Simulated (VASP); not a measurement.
# B (Cmmm) in VASP: further runs, part 2 of 2

VASP 6.6.1. The steps go on from the part before.

## 5. Single point, PBE

This run uses another cell than the first one, of 8.86 Å³/atom.

INCAR

```
SYSTEM = B
PREC = Accurate
ENCUT = 520
EDIFF = 1E-6
ISMEAR = 0
SIGMA = 0.1
LREAL = .FALSE.
LASPH = .TRUE.
NELM = 80
ALGO = Normal
ISIF = 2
LWAVE = .FALSE.
LCHARG = .FALSE.
GGA = PE
NBANDS = 18
```

KPOINTS

```
regular mesh
0
G
  14 14 8
  0 0 0
```

POSCAR

```
B
1.0
    1.3983141239     -2.7495612174      0.0000000000
    1.3983141239      2.7495612174      0.0000000000
    0.0000000000      0.0000000000      6.9126953981
B
6
Direct
    0.1535197259      0.8464802741      0.7705081371
    0.8464802741      0.1535197259      0.7705081371
    0.8464802741      0.1535197259      0.2294918629
    0.1535197259      0.8464802741      0.2294918629
    0.3472771249      0.6527228751      0.0000000000
    0.6527228751      0.3472771249      0.0000000000
```

Potentials or basis: VASP PAW PBE potentials, release 64 (B).

Run with:

```console
> cat potpaw_PBE.64/B/POTCAR > POTCAR
> mpirun -np 1 vasp_std > vasp.out
```

OUTCAR:

```text
SYSTEM = B
   PREC = Accurate
   ENCUT = 520
   EDIFF = 1E-6
   ISMEAR = 0
   LREAL = .FALSE.
   LASPH = .TRUE.
   NELM = 80
   ISIF = 2
   GGA = PE

 ion  position               nearest neighbor table
   1  0.154  0.846  0.771-   2 1.69   2 1.76   2 1.76   5 1.91   6 2.11   6 2.11
   2  0.846  0.154  0.771-   1 1.69   1 1.76   1 1.76   6 1.91   5 2.11   5 2.11
   3  0.846  0.154  0.229-   4 1.69   4 1.76   4 1.76   6 1.91   5 2.11   5 2.11
   4  0.154  0.846  0.229-   3 1.69   3 1.76   3 1.76   5 1.91   6 2.11   6 2.11
   5  0.347  0.653  0.000-   6 1.68   6 1.76   6 1.76   1 1.91   4 1.91   3 2.11   2 2.11   3 2.11
                             2 2.11
   6  0.653  0.347  0.000-   5 1.68   5 1.76   5 1.76   2 1.91   3 1.91   4 2.11   1 2.11   4 2.11
                             1 2.11

  LATTYP: Found a base centered orthorhombic cell.
 ALAT       =     2.7966282478
 B/A-ratio  =     1.9663401595
 C/A-ratio  =     2.4717963153

  Lattice vectors:

 A1 = (   1.3983141239,  -2.7495612174,   0.0000000000)
 A2 = (   1.3983141239,   2.7495612174,   0.0000000000)
 A3 = (   0.0000000000,   0.0000000000,   6.9126953981)

Analysis of symmetry for initial positions (statically):
[... 189 lines left out ...]
  band No.  band energies     occupation
      1     -12.2762      2.00000
      2      -8.8603      2.00000
      3      -3.7458      2.00000
      4      -0.1262      2.00000
      5       0.5271      2.00000
      6       2.3525      2.00000
[... 481 lines left out ...]
      5      -1.7696      2.00000
      6      -1.0783      2.00000
[... 10 lines left out ...]
     17      13.0213      0.00000
     18      13.6989      0.00000

 [... further k-points ...]

------------------------ aborting loop because EDIFF is reached ----------------------------------------

  FORCE on cell =-STRESS in cart. coord.  units (eV):
  Direction    XX          YY          ZZ          XY          YZ          ZX
  --------------------------------------------------------------------------------------
  -------------------------------------------------------------------------------------
  Total        0.0156484      0.0097240     -0.0017064      0.0000000      0.0000000      0.0000000
  in kB        0.4716653      0.2930976     -0.0514324      0.0000000      0.0000000      0.0000000
  external PRESSURE =       0.2377768 kB  Pullay stress =       0.0000000 kB

 VOLUME and BASIS-vectors are now :
 -----------------------------------------------------------------------------
  energy-cutoff  :      520.00
  volume of cell :       53.16
      direct lattice vectors                 reciprocal lattice vectors
     1.398314124 -2.749561217  0.000000000     0.357573446 -0.181847197  0.000000000
     1.398314124  2.749561217  0.000000000     0.357573446  0.181847197  0.000000000
     0.000000000  0.000000000  6.912695398     0.000000000  0.000000000  0.144661372

 POSITION                                       TOTAL-FORCE (eV/Angst)
 -----------------------------------------------------------------------------------
      1.39831      1.90534      5.32629         0.000000      0.000198     -0.003129
      1.39831     -1.90534      5.32629         0.000000     -0.000198     -0.003129
      1.39831     -1.90534      1.58641         0.000000     -0.000198      0.003129
      1.39831      1.90534      1.58641         0.000000      0.000198      0.003129
      1.39831      0.83984      0.00000         0.000000     -0.001570     -0.000000
      1.39831     -0.83984      0.00000         0.000000      0.001570      0.000000
 -----------------------------------------------------------------------------------
    total drift:                               -0.000000      0.000000     -0.000000

  FREE ENERGIE OF THE ION-ELECTRON SYSTEM (eV)
  ---------------------------------------------------
  free  energy   TOTEN  =       -36.6315323996 eV

  energy  without entropy=      -36.6244937852  energy(sigma->0) =      -36.62801309
```

OSZICAR:

```text
N       E                     dE             d eps       ncg     rms          rms(c)
DAV:   1     0.321255224478E+02    0.32126E+02   -0.80532E+03 10260   0.888E+02
DAV:   2    -0.356368287609E+02   -0.67762E+02   -0.63551E+02 13678   0.178E+02
DAV:   3    -0.379704486573E+02   -0.23336E+01   -0.23006E+01 13824   0.283E+01
DAV:   4    -0.379891545068E+02   -0.18706E-01   -0.18677E-01 13860   0.268E+00
DAV:   5    -0.379893924722E+02   -0.23797E-03   -0.23790E-03 13816   0.290E-01    0.714E+00
DAV:   6    -0.369878227889E+02    0.10016E+01   -0.50055E-01 11454   0.390E+00    0.408E+00
DAV:   7    -0.366253300298E+02    0.36249E+00   -0.55659E-01 12536   0.390E+00    0.861E-01
DAV:   8    -0.366277952926E+02   -0.24653E-02   -0.29473E-02 13144   0.956E-01    0.367E-01
DAV:   9    -0.366311097940E+02   -0.33145E-02   -0.40150E-03 12830   0.374E-01    0.588E-02
DAV:  10    -0.366313710595E+02   -0.26127E-03   -0.65020E-04 11606   0.144E-01    0.352E-02
DAV:  11    -0.366315153600E+02   -0.14430E-03   -0.12274E-04 12990   0.620E-02    0.110E-02
DAV:  12    -0.366315319828E+02   -0.16623E-04   -0.22007E-05 12440   0.257E-02    0.204E-03
DAV:  13    -0.366315323996E+02   -0.41677E-06   -0.39517E-07 11226   0.445E-03
   1 F= -.36631532E+02 E0= -.36628013E+02  d E =-.703861E-02
```

It took 2.5 min on 1 thread of Intel Xeon Platinum 8488C (Sapphire Rapids), shared host; peak memory 0.31 GiB.

Results:

* Free energy: -36.6315 eV
* Pressure: 0.0 GPa
* Largest force: 0.003 eV/Å
* Band gap on the k mesh: zero (bands 9 and 10 overlap by 3.04 eV)

Forces on the atoms (eV/Å):
```
B    0.000  0.000 -0.003
B    0.000  0.000 -0.003
B    0.000  0.000  0.003
B    0.000  0.000  0.003
B    0.000 -0.002  0.000
B    0.000  0.002  0.000
```

Levels at points of the mesh, in eV from the Fermi level:
```
           k point  band 5  band 6  band 7  band 8  band 9  band 10  band 11  band 12  band 13  band 14
(0.00, 0.00, 0.00)   -3.20   -1.38   -0.47    0.89    2.05     2.74     2.99     4.53     4.90     5.39
(0.50, 0.00, 0.00)   -4.63   -3.85   -3.09   -2.92   -2.66     0.93     2.03     5.03     5.60     6.90
(0.50, 0.50, 0.00)   -4.51   -3.76   -3.49   -0.81   -0.29     2.51     3.18     3.19     5.43     5.65
(0.00, 0.00, 0.50)   -3.20   -1.37   -0.54    0.93    2.02     2.99     4.54     4.84     4.87     5.43
(0.50, 0.00, 0.50)   -4.63   -3.62   -3.01   -2.90   -2.39     0.17     1.35     4.95     6.28     7.60
(0.50, 0.50, 0.50)   -4.12   -3.76   -3.20   -1.57   -0.33     1.65     3.23     3.29     5.28     7.30
```

Caveat: this functional lacks dispersion, which binds layers or chains, so the pressure and a relaxed spacing across them are unreliable.

## 6. The runs side by side

| task | cell | k mesh | cutoff (eV) | gap on the mesh (eV) | pressure (GPa) | largest force (eV/Å) |
| --- | --- | --- | --- | --- | --- | --- |
| single point | a = 2.680, b = 2.680, c = 5.123 Å, angles 90.0, 90.0, 101.4°, 6 atoms, atomic positions A | 6 × 6 × 4 | 520 | none | 47.5 | 0.81 |
| single point | a = 3.092, b = 3.092, c = 5.466 Å, angles 90.0, 90.0, 124.6°, 6 atoms, atomic positions B | 6 × 6 × 4 | 520 | none | 0.0 | 0.01 |
| relaxation of cell and atoms | relaxed from a = 2.680, b = 2.680, c = 5.123 Å, angles 90.0, 90.0, 101.4°, 6 atoms, atomic positions A | 6 × 6 × 4 | 600 | none | 0.1 | 0.01 |
| single point | a = 3.085, b = 3.085, c = 6.913 Å, angles 90.0, 90.0, 126.1°, 6 atoms, atomic positions C | 14 × 14 × 8 | 520 | none | 0.0 | - |

Alike in all rows: level PBE; potentials or basis VASP PAW PBE potentials, release 64 (B); no spin polarisation; smearing gaussian 0.1 eV.

Caveats: some runs use coarse meshes; the volume moved by over 15 % at a fixed basis, so the end points are rough (at least some runs); this functional lacks dispersion, which binds layers or chains, so the pressure and a relaxed spacing across them are unreliable (at least some runs).

Absolute energies hang on the potentials; compare differences alone.
